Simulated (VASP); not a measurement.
GaSb: single point with PBEsol

The system is GaSb.

```xyz
2
Lattice="0.0000 3.0556 3.2084 3.0556 0.0000 3.2084 3.0556 3.0556 0.0000" Properties=species:S:1:pos:R:3 pbc="T T T"
Ga    0.0000    0.0000    0.0000
Sb    4.5834    4.5834    4.8126
```

This cell differs from its parent crystal: strain +0.000 along x and y, +0.050 along z.

| Item | Value |
| --- | --- |
| Program | VASP 6.6.1 |
| Task | single point |
| Functional | PBEsol |
| Potentials or basis | VASP PAW PBE potentials, release 64 (Ga_d, Sb) |
| Cutoff | 520 eV |
| k mesh | 18 × 18 × 18 |
| Occupations | gaussian, width 0.15 eV |
| Spin | no spin polarisation |
| Dipole correction | no |
| Further INCAR settings | ALGO = Normal; EDIFF = 1e-07; NBANDS = 16 |

```yaml
Pressure: -2.2 GPa
Band_gap_on_the_k_mesh: zero (filled and empty bands touch)
```

Stress tensor (GPa, compression positive):
```
-1.42  0.00  0.00
 0.00 -1.42  0.00
 0.00  0.00 -3.69
```

Levels at points of the mesh, in eV from the Fermi level:
```
           k point  band 5  band 6  band 7  band 8  band 9  band 10  band 11  band 12  band 13  band 14
(0.00, 0.00, 0.00)  -15.01  -11.34   -0.49   -0.34   -0.05    -0.05     2.59     2.59     2.73     5.44
(0.50, 0.00, 0.00)  -15.01   -9.82   -6.32   -1.41   -1.05     0.08     3.48     3.70     6.22     8.73
(0.50, 0.50, 0.00)  -15.02   -9.17   -6.91   -2.38   -2.38     0.98     1.29     8.18     8.18     9.32
(0.50, 0.00, 0.50)  -15.01   -9.01   -6.70   -2.68   -2.64     0.63     1.01     8.10     8.15     9.37
```

Wall time 3.3 min on 1 thread of Intel(R) Xeon(R) 6975P-C (Granite Rapids), with other jobs on the host, peak memory 0.58 GiB.

Caveat: the cell differs from its parent crystal (strain +0.000 along x and y, +0.050 along z); semilocal functionals underestimate gaps, and a narrow one can read as zero; the PAW data sets were made with another functional, which shifts forces and pressure a little; spin-orbit coupling is left out, which moves the levels of the heavy elements.
